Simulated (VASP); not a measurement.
Set up this calculation in VASP 6.6.1, as the native input.

```
Task                   : single point
Functional             : PBE
Potentials or basis    : VASP PAW PBE potentials, release 64 (Tl_d)
Cutoff                 : 520 eV
k mesh                 : 14 × 14 × 14
Occupations            : fermi-dirac, width 0.08 eV
Spin                   : no spin polarisation
Dipole correction      : no
Further INCAR settings : ALGO = Normal; EDIFF = 1e-06; NBANDS = 12
```

The structure of Tl lies in POSCAR:

```
Tl
1.0
    0.0000000000      2.4470200483      2.4470200483
    2.4470200483      0.0000000000      2.4470200483
    2.4470200483      2.4470200483      0.0000000000
Tl
1
Direct
    0.0000000000      0.0000000000      0.0000000000
```

This cell differs from its parent crystal: volume scaled by 0.9405.

One way to write it, as run:

INCAR

```
PREC = Accurate
ENCUT = 520
EDIFF = 1E-6
ISMEAR = -1
SIGMA = 0.08
LREAL = F
LASPH = T
NELM = 100
ALGO = Normal
ISIF = 2
LWAVE = F
LCHARG = T
GGA = PE
LELF = T
LVHAR = T
NBANDS = 12
```

KPOINTS

```
regular mesh
0
Gamma
  14 14 14
```

Potentials or basis: VASP PAW PBE potentials, release 64 (Tl_d).

Run with:

```console
$ cat potpaw_PBE.64/Tl_d/POTCAR > POTCAR
$ mpirun -np 1 vasp_std > vasp.out
```

Results of the run:

The pressure is 1.9 GPa.

It took 69 s on 1 thread of AMD EPYC 7R13, on a shared host, peak memory 0.15 GiB.
